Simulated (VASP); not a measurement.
Crystal: MoH3.

```xyz
4
Lattice="3.5272 0.0000 0.0000 -1.7636 3.0546 0.0000 0.0000 0.0000 4.6381" Properties=species:S:1:pos:R:3 pbc="T T T"
H     0.0000    0.0000    4.0117
H     0.0000    2.0364    2.4232
H     1.7636    1.0182    2.4232
Mo    0.0000    0.0000    1.0215
```

The cell was generated, and may not be a known phase.

- Program: VASP 6.6.1
- Task: relaxation of cell and atoms
- Functional: PBE
- Potentials or basis: VASP PAW PBE potentials, release 64 (H, Mo_sv)
- Cutoff: 500 eV
- k mesh: 5 × 5 × 3
- Occupations: gaussian, width 0.15 eV
- Spin: no spin polarisation

At the start: pressure -23.0 GPa; volume 12.49 Å³/atom.

**Question.** How do energy, volume and symmetry change on relaxing?

**Answer.** Over 13 steps the energy falls by 1031.6 meV/atom and the volume is 7.63 Å³/atom (-38.9 %); space group P6mm (No. 183, to 0.1 Å) before and after.

Step by step:
| step | energy change (eV) | largest force (eV/Å) | pressure (GPa) | volume (Å³) |
| --- | --- | --- | --- | --- |
| 1 | 0.0000 | 3.8834 | -23.03 | 49.97 |
| 2 | -2.7002 | 2.1325 | -22.02 | 38.04 |
| 3 | -3.4779 | 0.4370 | -1.99 | 31.37 |
| 4 | -3.6759 | 0.8261 | 2.34 | 30.24 |
| 5 | -3.7372 | 1.4490 | 6.21 | 29.44 |
| 6 | -3.9060 | 1.4564 | 3.61 | 29.68 |
| 7 | -4.0782 | 0.8767 | 1.34 | 30.19 |
| 8 | -4.0994 | 0.7457 | 0.93 | 30.01 |
| 9 | -4.1167 | 0.3504 | 0.75 | 30.08 |
| 10 | -4.1175 | 0.2259 | 0.75 | 30.10 |
| 11 | -4.1230 | 0.0996 | 0.65 | 30.23 |
| 12 | -4.1245 | 0.1325 | 0.61 | 30.34 |
| 13 | -4.1263 | 0.0773 | -0.09 | 30.51 |

Final structure:
```yaml
crystal:
  lattice:
    - [3.12696, 0.00000, 0.00000]
    - [-1.56348, 2.70802, 0.00000]
    - [0.00000, 0.00000, 3.60343]
  atoms:
    - { symbol: H, position: [0.00000, 0.00000, 0.84790] }
    - { symbol: H, position: [0.33333, 0.66667, 0.46565] }
    - { symbol: H, position: [0.66667, 0.33333, 0.46565] }
    - { symbol: Mo, position: [0.00000, 0.00000, 0.35089] }
```

Caveat: the k points lie up to 0.58 Å⁻¹ apart in the final cell, too coarse for converged energies and pressures of a metal; the volume moved by over 15 % at a fixed basis, so the end points are rough; an odd number of electrons without spin polarisation forces a metal; a magnetic or distorted state may lie lower; the relaxation stopped at a loose force limit of 0.08 eV/Å, so its end isn't a converged minimum.

Cost: the PBE cell relaxation behind this (4 atoms in its input) took 1.8 min of wall time on one MPI rank of Intel Xeon 8481C. Launch command: `mpirun -np 1 vasp_std > vasp.out`. The host was shared with other jobs, which can slow a run.
